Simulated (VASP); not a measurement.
The system is Sm3O.

```
Sm O
1.0
    -2.76629    2.76629    3.29434
     2.76629   -2.76629    3.29434
     2.76629    2.76629   -3.29434
Sm O
3 1
Direct
  0.50000 0.00000 0.50000
  0.00000 0.50000 0.50000
  0.00000 0.00000 0.00000
  0.50000 0.50000 0.00000
```

The cell was built from a structure type or drawn by symmetry, and may not be a known phase.

| Property | Result |
| --- | --- |
| Program | VASP 6.6.1 |
| Task | relaxation of cell and atoms |
| Functional | PBE |
| Potentials or basis | VASP PAW PBE potentials, release 64 (Sm_3, O), 4f in core |
| Cutoff | 600 eV |
| k mesh | 4 × 4 × 4 |
| Occupations | gaussian, width 0.1 eV |
| Spin | no spin polarisation |

At the start: pressure -0.7 GPa; volume 25.21 Å³/atom.

Problem. How do energy, volume and symmetry change on relaxing?

Solution. Over 5 steps the energy falls by 7.0 meV/atom and the volume is 24.53 Å³/atom (-2.7 %); space group I4/mmm (No. 139, to 0.1 Å) before and after.

Step by step:
```tsv
step	energy change (eV)	largest force (eV/Å)	pressure (GPa)	volume (Å³)
1	0.0000	0.0000	-0.73	100.84
2	-0.0181	0.0000	-0.22	99.17
3	-0.0251	0.0000	0.30	97.64
4	-0.0252	0.0000	0.39	97.38
5	-0.0279	0.0000	0.16	98.14
```

Final structure:
```
CELL_PARAMETERS angstrom
-2.78108 2.78108 3.17203
2.78108 -2.78108 3.17203
2.78108 2.78108 -3.17203
ATOMIC_POSITIONS crystal
Sm 0.50000 0.00000 0.50000
Sm 0.00000 0.50000 0.50000
Sm 0.00000 0.00000 0.00000
O 0.50000 0.50000 0.00000
```

Caveat: the k points lie up to 0.38 Å⁻¹ apart in the final cell, too coarse for converged energies and pressures of a metal; an odd number of electrons without spin polarisation forces a metal; a magnetic or distorted state may lie lower; the run has no spin polarisation.

Time and hardware: the PBE cell relaxation behind this (4 atoms in its input) needed 1.9 min on one MPI rank of Intel Xeon Platinum 8488C (Sapphire Rapids). Launch command: `mpirun -np 1 vasp_std > vasp.out`. The host was shared, so the time is rough.
